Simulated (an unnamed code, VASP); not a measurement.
## Two plane-wave programs on Zn3F

```
Zn F
1.0
     1.33506   -2.51254    0.00000
     1.33506    2.51254    0.00000
     0.00000    0.00000    8.61275
Zn F
3 1
Direct
  0.50000 0.50000 0.78853
  0.00000 0.00000 0.50000
  0.50000 0.50000 0.21147
  0.00000 0.00000 0.00000
```

Alike in both runs: task single point; functional PBE; k mesh 20 × 20 × 6; occupations gaussian, width 0.1 eV; no spin polarisation.

```csv
,VASP,unnamed code
version,VASP 6.6.1,unnamed code
potentials or method,"VASP PAW PBE potentials, release 64 (Zn, F)","scalar-relativistic, plane waves, PAW"
plane-wave cutoff (eV),520,420
valence electrons in the cell,43,43
```

```tsv
	VASP	unnamed code	unnamed code less VASP
gap on the k mesh at the Fermi level (eV)	none	none	-
pressure (GPa)	0.2	0.0	-0.15
traceless stress, the component that is largest in VASP (GPa)	-0.09	0.04	+0.128
rms of the force components (eV/Å)	0.007	0.000	-0.0070
```

Atom by atom the forces differ by 0.007 eV/Å (rms over components). A gap of «none» marks a metal or a gap that the smearing closes. The functional is the same, so the differences come from potentials, cutoffs and numerics.

Cost of the runs:

- unnamed code: 144 s of wall time on 1 thread of an Arm Neoverse V1, started by `dft run input.yaml --threads 1 --pin off --max-ram 2560MiB --backend cpu --events-out ev --progress --plain --runs-dir out`.

Each run was timed once on a shared host, so it is rough. A time includes anything else that the run computed. The unnamed code was a development build.
